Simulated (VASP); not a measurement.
# MoSe (Pm-3m) in VASP: single point with r2SCAN+U

Aim: the single point of MoSe with r2SCAN+U.

Everything below comes from runs of VASP 6.6.1. Logs are shortened: lines on timing, memory, paths and dates and some standing lists are left out, and cuts for length are marked.

**1. The cell of the first run**

It takes space group Pm-3m (No. 221, cubic). The conventional cell has a = 3.732 Å, b = 3.732 Å, c = 3.732 Å, α = 90.00°, β = 90.00°, γ = 90.00°. Within 4.3 Å of Mo (site symmetry m-3m) lie 8 Se at 3.23 Å and 6 Mo at 3.73 Å. Se (site symmetry m-3m) has 8 Mo at 3.23 Å and 6 Se at 3.73 Å within 4.3 Å.

**2. Single point, r2SCAN+U**

Input file POSCAR:

```
MoSe
1.0
    3.7315255802      0.0000000000      0.0000000000
    0.0000000000      3.7315255802      0.0000000000
    0.0000000000      0.0000000000      3.7315255802
Mo Se
1 1
Direct
    0.0000000000      0.0000000000      0.0000000000
    0.5000000000      0.5000000000      0.5000000000
```

Input file INCAR.step1:

```
SYSTEM = MoSe
PREC = Accurate
ENCUT = 550
ISMEAR = 0
SIGMA = 0.1
LREAL = .False.
LASPH = .True.
NELM = 200
LMAXMIX = 4
LDAU = .True.
LDAUTYPE = 2
LDAUL = 2 -1
LDAUU = 4.38 0
LDAUJ = 0 0
NBANDS = 17
GGA = PE
ALGO = Normal
EDIFF = 1E-5
LWAVE = .True.
LCHARG = .False.
GGA_COMPAT = .False.
```

Input file INCAR.step2:

```
SYSTEM = MoSe
PREC = Accurate
ENCUT = 550
EDIFF = 1E-6
ISMEAR = 0
SIGMA = 0.1
LREAL = .False.
LASPH = .True.
NELM = 200
ALGO = Normal
ISIF = 2
LWAVE = .False.
LCHARG = .True.
LMAXMIX = 4
LDAU = .True.
LDAUTYPE = 2
LDAUL = 2 -1
LDAUU = 4.38 0
LDAUJ = 0 0
LDAUPRINT = 1
METAGGA = R2SCAN
LMIXTAU = .True.
LELF = .True.
LVHAR = .True.
NBANDS = 17
ISTART = 1
GGA_COMPAT = .False.
```

Input file KPOINTS:

```
Automatic mesh
0
Gamma
  12 12 12
  0 0 0
```

Potentials or basis: VASP PAW PBE potentials, release 64 (Mo_sv, Se).

Run with:

```bash
> cat potpaw_PBE.64/Mo_sv/POTCAR potpaw_PBE.64/Se/POTCAR > POTCAR
> cp INCAR.step1 INCAR
> mpirun -np 1 vasp_std > vasp.out
> cp INCAR.step2 INCAR
> mpirun -np 1 vasp_std > vasp.out
```

OUTCAR:

```text
SYSTEM = MoSe
   PREC = Accurate
   ENCUT = 550
   EDIFF = 1E-6
   ISMEAR = 0
   LREAL = .False.
   LASPH = .True.
   NELM = 200
   ISIF = 2
   METAGGA = R2SCAN
   ISTART = 1

 ion  position               nearest neighbor table
   1  0.000  0.000  0.000-
   2  0.500  0.500  0.500-

  LATTYP: Found a simple cubic cell.
 ALAT       =     3.7315255802

  Lattice vectors:

 A1 = (   3.7315255802,   0.0000000000,   0.0000000000)
 A2 = (   0.0000000000,   3.7315255802,   0.0000000000)
 A3 = (   0.0000000000,   0.0000000000,   3.7315255802)

Analysis of symmetry for initial positions (statically):
=====================================================================
 Subroutine PRICEL returns:
 Original cell was already a primitive cell.

 Routine SETGRP: Setting up the symmetry group for a
 simple cubic supercell.

 Subroutine GETGRP returns: Found 48 space group operations
 (whereof 48 operations were pure point group operations)
 out of a pool of 48 trial point group operations.

The static configuration has the point symmetry O_h .

Analysis of symmetry for dynamics (positions and initial velocities):
=====================================================================
 Subroutine PRICEL returns:
 Original cell was already a primitive cell.

 Routine SETGRP: Setting up the symmetry group for a
 simple cubic supercell.

 Subroutine GETGRP returns: Found 48 space group operations
 (whereof 48 operations were pure point group operations)
 out of a pool of 48 trial point group operations.

The dynamic configuration has the point symmetry O_h .

 Subroutine INISYM returns: Found 48 space group operations
 (whereof 48 operations are pure point group operations),
 and found     1 'primitive' translations

----------------------------------------------------------------------------------------

                                     Primitive cell

  volume of cell :      51.9588

  direct lattice vectors                    reciprocal lattice vectors
     3.731525580  0.000000000  0.000000000     0.267986907  0.000000000  0.000000000
[... 138 lines left out ...]
  0.0000  0.0000  0.0000  0.0674  0.0000
  0.0000  0.0000  0.0000  0.0000  0.8366

spin component  2

  0.0674  0.0000  0.0000  0.0000  0.0000
  0.0000  0.0674  0.0000  0.0000  0.0000
  0.0000  0.0000  0.8366  0.0000  0.0000
  0.0000  0.0000  0.0000  0.0674  0.0000
  0.0000  0.0000  0.0000  0.0000  0.8366

 occupancies and eigenvectors

  o =  0.0674  v =  1.0000  0.0000  0.0000  0.0000  0.0000  0.0000  0.0000  0.0000  0.0000  0.0000      0.0000  0.0000  0.0000  0.0000  0.0000  0.0000  0.0000  0.0000  0.0000  0.0000
  o =  0.0674  v =  0.0000  0.0000  0.0000  0.0000  0.0000  1.0000  0.0000  0.0000  0.0000  0.0000      0.0000  0.0000  0.0000  0.0000  0.0000  0.0000  0.0000  0.0000  0.0000  0.0000
  o =  0.0674  v =  0.0000 -0.9974  0.0000 -0.0724 -0.0000  0.0000  0.0000  0.0000  0.0000  0.0000      0.0000  0.0000  0.0000  0.0000  0.0000  0.0000  0.0000  0.0000  0.0000  0.0000
  o =  0.0674  v =  0.0000  0.0000  0.0000  0.0000  0.0000  0.0000 -0.9974  0.0000 -0.0724 -0.0000      0.0000  0.0000  0.0000  0.0000  0.0000  0.0000  0.0000  0.0000  0.0000  0.0000
  o =  0.0674  v =  0.0000  0.0724  0.0000 -0.9974  0.0000  0.0000  0.0000  0.0000  0.0000  0.0000      0.0000  0.0000  0.0000  0.0000  0.0000  0.0000  0.0000  0.0000  0.0000  0.0000
  o =  0.0674  v =  0.0000  0.0000  0.0000  0.0000  0.0000  0.0000  0.0724  0.0000 -0.9974  0.0000      0.0000  0.0000  0.0000  0.0000  0.0000  0.0000  0.0000  0.0000  0.0000  0.0000
  o =  0.8366  v =  0.0000  0.0000  0.0000  0.0000  0.0000  0.0000  0.0000  0.9880  0.0000  0.1545      0.0000  0.0000  0.0000  0.0000  0.0000  0.0000  0.0000  0.0000  0.0000  0.0000
  o =  0.8366  v =  0.0000  0.0000  0.9880  0.0000  0.1545  0.0000  0.0000  0.0000  0.0000  0.0000      0.0000  0.0000  0.0000  0.0000  0.0000  0.0000  0.0000  0.0000  0.0000  0.0000
  o =  0.8366  v =  0.0000  0.0000  0.0000  0.0000  0.0000  0.0000 -0.0000 -0.1545  0.0000  0.9880      0.0000  0.0000  0.0000  0.0000  0.0000  0.0000  0.0000  0.0000  0.0000  0.0000
  o =  0.8366  v =  0.0000 -0.0000 -0.1545  0.0000  0.9880  0.0000  0.0000  0.0000  0.0000  0.0000      0.0000  0.0000  0.0000  0.0000  0.0000  0.0000  0.0000  0.0000  0.0000  0.0000

 number of electron      20.0000004 magnetization

 Free energy of the ion-electron system (eV)
  ---------------------------------------------------
  ext. energy  EPLUGINS =         0.00000000
  ---------------------------------------------------
  free energy    TOTEN  =       -33.94439846 eV

  energy without entropy =      -33.94439846  energy(sigma->0) =      -33.94439846

 E-fermi :   4.9142     XC(G=0): -10.4109

 val. band max:        4.5150560391   @ k =   0.5000   0.5000   0.0000
 cond. band min:       5.3310160080   @ k =   0.0000   0.0000   0.0000
 fundamental gap:      0.8159599690
 Fermi energy:         4.9142357370

 k-point     1 :       0.0000    0.0000    0.0000
  band No.  band energies     occupation
      1     -58.4375      2.00000
      2     -31.7330      2.00000
      3     -31.7330      2.00000
      4     -31.7329      2.00000
      5      -8.6737      2.00000
      6       1.9388      2.00000
[... 457 lines left out ...]
      4     -31.7281      2.00000
      5      -7.8327      2.00000
      6       0.5747      2.00000
[... 9 lines left out ...]
     16      13.4828      0.00000
     17      14.8775      0.00000

 [... further k-points ...]

------------------------ aborting loop because EDIFF is reached ----------------------------------------

  FORCE on cell =-STRESS in cart. coord.  units (eV):
  Direction    XX          YY          ZZ          XY          YZ          ZX
  --------------------------------------------------------------------------------------
  -------------------------------------------------------------------------------------
  Total       -5.0823728     -5.0823728     -5.0823728     -0.0000000      0.0000000     -0.0000000
  in kB     -156.7176225   -156.7176225   -156.7176225     -0.0000000      0.0000000     -0.0000000
  external PRESSURE =    -156.7176225 kB  Pullay stress =       0.0000000 kB

 VOLUME and BASIS-vectors are now :
 -----------------------------------------------------------------------------
  energy-cutoff  :      550.00
  volume of cell :       51.96
      direct lattice vectors                 reciprocal lattice vectors
     3.731525580  0.000000000  0.000000000     0.267986907  0.000000000  0.000000000
     0.000000000  3.731525580  0.000000000     0.000000000  0.267986907  0.000000000
     0.000000000  0.000000000  3.731525580     0.000000000  0.000000000  0.267986907

 POSITION                                       TOTAL-FORCE (eV/Angst)
 -----------------------------------------------------------------------------------
      0.00000      0.00000      0.00000         0.000000      0.000000      0.000000
      1.86576      1.86576      1.86576         0.000000      0.000000      0.000000
 -----------------------------------------------------------------------------------
    total drift:                               -0.000000     -0.000000     -0.000000

  FREE ENERGIE OF THE ION-ELECTRON SYSTEM (eV)
  ---------------------------------------------------
  free  energy   TOTEN  =       -33.9443984552 eV

  energy  without entropy=      -33.9443984552  energy(sigma->0) =      -33.94439846
```

OSZICAR.step1:

```text
N       E                     dE             d eps       ncg     rms          rms(c)
DAV:   1     0.137061431067E+03    0.13706E+03   -0.10501E+04  2896   0.113E+03
DAV:   2    -0.336917543624E+01   -0.14043E+03   -0.13719E+03  3695   0.287E+02
DAV:   3    -0.752288489780E+01   -0.41537E+01   -0.40984E+01  3211   0.447E+01
[... 13 lines left out ...]
DAV: 131    -0.753402792290E+01   -0.22857E-01   -0.25711E-02  2894   0.724E-01    0.191E-01
DAV: 132    -0.753480037597E+01   -0.77245E-03   -0.87636E-04  3065   0.147E-01    0.117E-01
DAV: 133    -0.753522877990E+01   -0.42840E-03   -0.57029E-04  2916   0.122E-01    0.286E-02
DAV: 134    -0.753524568196E+01   -0.16902E-04   -0.85149E-05  3070   0.501E-02    0.620E-03
DAV: 135    -0.753524781341E+01   -0.21314E-05   -0.89053E-06  1430   0.159E-02
   1 F= -.75352478E+01 E0= -.75352382E+01  d E =-.192773E-04
```

Wall time 14 min (1 thread of Oxide Virtual Turin-like, shared host); peak memory 0.2 GiB.

Results:

```yaml
Free_energy: -33.9444 eV
Pressure: -15.7 GPa
Band_gap_on_the_k_mesh: 0.82 eV (least direct gap 1.68 eV)
```

Levels at points of the mesh, in eV from the valence-band top:
| k point | band 8 | band 9 | band 10 | band 11 | band 12 | band 13 |
| --- | --- | --- | --- | --- | --- | --- |
| (0.00, 0.00, 0.00) | -0.88 | -0.88 | -0.88 | 0.82 | 2.49 | 2.49 |
| (0.50, 0.00, 0.00) | -1.19 | -1.19 | -0.46 | 2.64 | 3.60 | 3.60 |
| (0.50, 0.50, 0.00) | -2.29 | -0.51 | 0.00 | 1.68 | 1.72 | 1.72 |
| (0.50, 0.50, 0.50) | -3.47 | -0.48 | -0.48 | 3.53 | 3.53 | 3.53 |

Eigenvalues of the final occupation matrices:
| site | spin | trace | eigenvalues |
| --- | --- | --- | --- |
| site 1 d | 1 | 1.88 | 0.07 0.07 0.07 0.84 0.84 |
| site 1 d | 2 | 1.88 | 0.07 0.07 0.07 0.84 0.84 |

Caveat: the cell stands under tension; the PAW data sets were made with another functional, which shifts forces and pressure a little.
